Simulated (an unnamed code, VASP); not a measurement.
One calculation of AgI, two programs

INCAR

```
SYSTEM = AgI
ALGO = Normal
EDIFF = 1E-6
ENCUT = 500
GGA = CA
GGA_COMPAT = .FALSE.
ISIF = 2
ISMEAR = -1
LASPH = .TRUE.
LCHARG = .FALSE.
LREAL = .FALSE.
LWAVE = .FALSE.
NBANDS = 26
NELM = 120
PREC = Accurate
SIGMA = 0.05
```

KPOINTS

```
k-points
0
G
  7 7 4
  0 0 0
```

POSCAR

```
AgI
1.0
    4.4963002390      0.0000000000      0.0000000000
   -2.2481501195      3.8939102300      0.0000000000
    0.0000000000      0.0000000000      7.3664875375
I Ag
2 2
Direct
    0.3333333333      0.6666666667      0.5000000000
    0.6666666667      0.3333333333      0.0000000000
    0.3333333333      0.6666666667      0.1300000000
    0.6666666667      0.3333333333      0.6300000000
```

Contents of input.yaml:

```yaml
crystal:
  lattice:
    - [4.496300239, 0.0, 0.0]
    - [-2.2481501195, 3.89391023, 0.0]
    - [0.0, 0.0, 7.3664875375]
  atoms:
    - { symbol: I, position: [0.3333333333, 0.6666666667, 0.5] }
    - { symbol: I, position: [0.6666666667, 0.3333333333, 0.0] }
    - { symbol: Ag, position: [0.3333333333, 0.6666666667, 0.13] }
    - { symbol: Ag, position: [0.6666666667, 0.3333333333, 0.63] }
hamiltonian:
  xc: lda
  pseudopotentials: { kind: paw }
kpoints:
  mp_grid: { grid: [7, 7, 4] }
scf:
  occupations: { method: fermi_dirac, width: 0.05 }
output:
  forces: true
  stress: true
  eigenvalues: true
```

Alike in both runs: task single point; functional LDA; k mesh 7 × 7 × 4; occupations fermi-dirac, width 0.05 eV; no spin polarisation.

|  | VASP | unnamed code |
| --- | --- | --- |
| version | VASP 6.6.1 | unnamed code |
| potentials or method | VASP PAW LDA potentials, release 64 (I, Ag) | unnamed-code PAW |
| plane-wave cutoff (eV) | 500 | 420 |
| valence electrons in the cell | 36 | 72 |

The unnamed code gave:

| Property | Result |
| --- | --- |
| gap on the k mesh at the Fermi level (eV) | 1.10 |
| least direct gap on the mesh (eV) | 1.10 |
| pressure (GPa) | -0.3 |
| traceless stress, the component that is largest in VASP (GPa) | 0.46 |
| rms of the force components (eV/Å) | 0.057 |

**Question.** Which values does VASP return?

**Answer.** gap on the k mesh at the Fermi level (eV): 1.13; least direct gap on the mesh (eV): 1.13; pressure (GPa): -0.3; traceless stress, the component that is largest in VASP (GPa): 0.46; rms of the force components (eV/Å): 0.057.

LDA's correlation is that of Perdew and Zunger in VASP and of Perdew and Wang (1992) in the unnamed code. Atom by atom the forces differ by 0.000 eV/Å (rms over components). VASP's potentials hold 36 valence electrons a cell and the unnamed code's 72, so a difference there can come from the potentials and not from the codes.

Neither program's run includes spin-orbit coupling. Noted on the unnamed code's run: odd divisions of the mesh miss points on the zone boundary, where band edges often lie, so the gap on the mesh can be too wide.

How long it took:

|  | VASP | unnamed code |
| --- | --- | --- |
| wall time | not given | 6.3 s |
| run on | 1 core | 2 threads |
| processor | Intel Xeon 8259CL | Intel Xeon at 2.7 GHz |
| launch command | `mpirun -np 1 vasp_std > vasp.out` | `dft run input.yaml --threads 2 --pin off --max-ram 5632MiB --backend cpu --events-out ev --progress --plain --runs-dir out` |

Each run was timed once on a shared host, so it is rough. A time includes anything else that the run computed. The unnamed code was a development build.
